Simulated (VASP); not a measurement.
Here is a VASP 6.6.1 calculation.

File INCAR:

```
  ALGO = Normal
  EDIFF = 1E-6
  ENCUT = 520
  GGA = PE
  GGA_COMPAT = F
  ISIF = 2
  ISMEAR = 0
  ISPIN = 2
  LASPH = T
  LCHARG = F
  LORBIT = 11
  LREAL = F
  LWAVE = F
  MAGMOM = 0 0.111 0 0 0 0 0.111 0 0 0 0.111 0 0 0.111 0 0 0 0.111 0 0 0.111 0.111 0 0 0 0 0.111 0.111
  NBANDS = 96
  NELM = 200
  PREC = Accurate
  SIGMA = 0.01
```

The input KPOINTS:

```
Automatic mesh
0
Gamma
  2 2 2
  0.5 0.5 0.5
```

The input POSCAR:

```
Si9HO18
1.0
   -5.0200429277      0.0000000000     -5.5094745951
    2.5100214638      4.3474847034     -5.5094745951
    2.5100214639     -4.3474847034     -5.5094745951
Si O H
9 18 1
Direct
    0.1597638956      0.6777567139      0.1600385218
    0.8242176794      0.3541423758      0.8250936951
    0.4923726010      0.0147187970      0.4970277901
    0.9369917117      0.9319483843      0.4583346730
    0.6039450042      0.6078482619      0.1244165286
    0.2695609816      0.2719911778      0.7977936929
    0.2387792544      0.7125612287      0.7135387236
    0.9050890359      0.3780853491      0.3798788691
    0.5665818410      0.0520965206      0.0538387666
    0.3703700103      0.6271697662      0.2098220416
    0.0339976181      0.3029892708      0.8785542599
    0.7039060347      0.9536316774      0.5475732698
    0.5108599228      0.1027420155      0.2644685024
    0.1790356798      0.7592454579      0.9267631420
    0.8457729274      0.4300286382      0.5908289437
    0.6534231968      0.8189727029      0.0725497982
    0.3283475401      0.4792900526      0.7357780637
    0.9861764068      0.1443685665      0.3976343572
    0.4072828442      0.8213783953      0.5675023027
    0.0791522674      0.4809983015      0.2362350363
    0.7326294905      0.1637604509      0.9070253090
    0.0481110157      0.7788900670      0.6234630794
    0.7132064239      0.4567827758      0.2911529918
    0.3712592036      0.1236243612      0.9710439070
    0.0073071250      0.8476357166      0.2643048178
    0.6773921082      0.5285247633      0.9268632479
    0.3471557916      0.1834510444      0.6059674043
    0.0541866461      0.0591440931      0.7168497958
```

Potentials or basis: VASP PAW PBE potentials, release 64 (Si, O, H).

Launch:

```console
$ cat potpaw_PBE.64/Si/POTCAR potpaw_PBE.64/O/POTCAR potpaw_PBE.64/H/POTCAR > POTCAR
$ mpirun -np 1 vasp_std > vasp.out
```

(1) Predict the site moments.

(2) Estimate the largest force.

(3) What does it give for the band gap on the k mesh?

Results:

(1) Si +0.00, -0.00 (each value once); O +0.00, +0.02, +0.01, -0.00 (each value once); H +0.37 μB.

(2) 0.020 eV/Å.

(3) 3.50 eV.

Caveat: the cell differs from its parent crystal (with an interstitial atom, then relaxed in part).

Cost: the PBE single point behind this (28 atoms in its input) needed 4.8 min (wall time) on one MPI rank of Intel Xeon 6975P-C (Granite Rapids). The host was shared, so the time is rough.
